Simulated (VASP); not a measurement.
Write the native input for VASP 6.6.1 that does the following.

```
Task                   : single point
Functional             : PBEsol
Dispersion             : D4
Potentials or basis    : VASP PAW PBE potentials, release 64 (B, Si, P, C)
Cutoff                 : 520 eV
k mesh                 : 4 × 3 × 1
Occupations            : methfessel-paxton, width 0.05 eV
Spin                   : no spin polarisation
Dipole correction      : no
Further INCAR settings : ALGO = Normal; EDIFF = 1e-06; NBANDS = 46
```

The structure of SiBPC (an interface model) lies in POSCAR:

```
SiBPC
1.0
    2.2600950000     -2.2600950000      0.0000000000
    0.0000000000      0.0000000000      4.5201890000
   -8.7545400000     -8.7545400000      0.0000000000
B Si P C
4 4 4 4
Direct
    0.9790850000      0.9905100000      0.4865720000
    0.0058460000      0.9815230000      0.7314500000
    0.4526950000      0.4984330000      0.8678610000
    0.5643110000      0.5244550000      0.6058730000
    0.9526700000      0.0117050000      0.9955800000
    0.0112900000      0.0168750000      0.2472920000
    0.5258680000      0.5449680000      0.3542930000
    0.4943300000      0.4916590000      0.1326790000
    0.0289020000      0.2637440000      0.8765410000
    0.0410570000      0.2299410000      0.6132480000
    0.4675850000      0.7884960000      0.7338460000
    0.4462620000      0.7376630000      0.4835910000
    0.9627390000      0.2329570000      0.3723810000
    0.9775090000      0.2686450000      0.1347700000
    0.4679370000      0.7137050000      0.2378450000
    0.5137510000      0.7454030000      0.0059060000
```

One way to write it, as run:

INCAR

```
PREC     = Accurate       # precision mode
ENCUT    = 520            # plane-wave cutoff, eV
EDIFF    = 1E-6           # SCF threshold, eV
ISMEAR   = 1              # smearing method
SIGMA    = 0.05           # smearing width, eV
LREAL    = F              # projectors in reciprocal space
LASPH    = T              # aspherical terms in the spheres
NELM     = 120            # most SCF steps
ALGO     = Normal         # electronic algorithm
ISIF     = 2              # what is computed and relaxed
LWAVE    = F              # write WAVECAR
LCHARG   = F              # write CHGCAR
GGA      = PS             # functional
IVDW     = 13             # dispersion correction
NBANDS   = 46             # bands
GGA_COMPAT= F
```

KPOINTS

```
Automatic mesh
0
Gamma
  4 3 1
```

Potentials or basis: VASP PAW PBE potentials, release 64 (B, Si, P, C).

Run with:

```console
$ cat potpaw_PBE.64/B/POTCAR potpaw_PBE.64/Si/POTCAR potpaw_PBE.64/P/POTCAR potpaw_PBE.64/C/POTCAR > POTCAR
$ mpirun -np 1 vasp_std > vasp.out
```

Results of the run:

- Pressure: 10.5 GPa
- Largest force: 11.283 eV/Å
- Band gap on the k mesh: zero (bands 32 and 33 overlap by 0.21 eV)
- Dispersion energy per atom: -0.194 eV

Caveat: the k points lie up to 0.51 Å⁻¹ apart; the PAW data sets were made with another functional, which shifts forces and pressure a little.

Run time: 75 s on 1 thread of Intel Xeon 8481C, with other jobs on the host, peak memory 0.29 GiB.
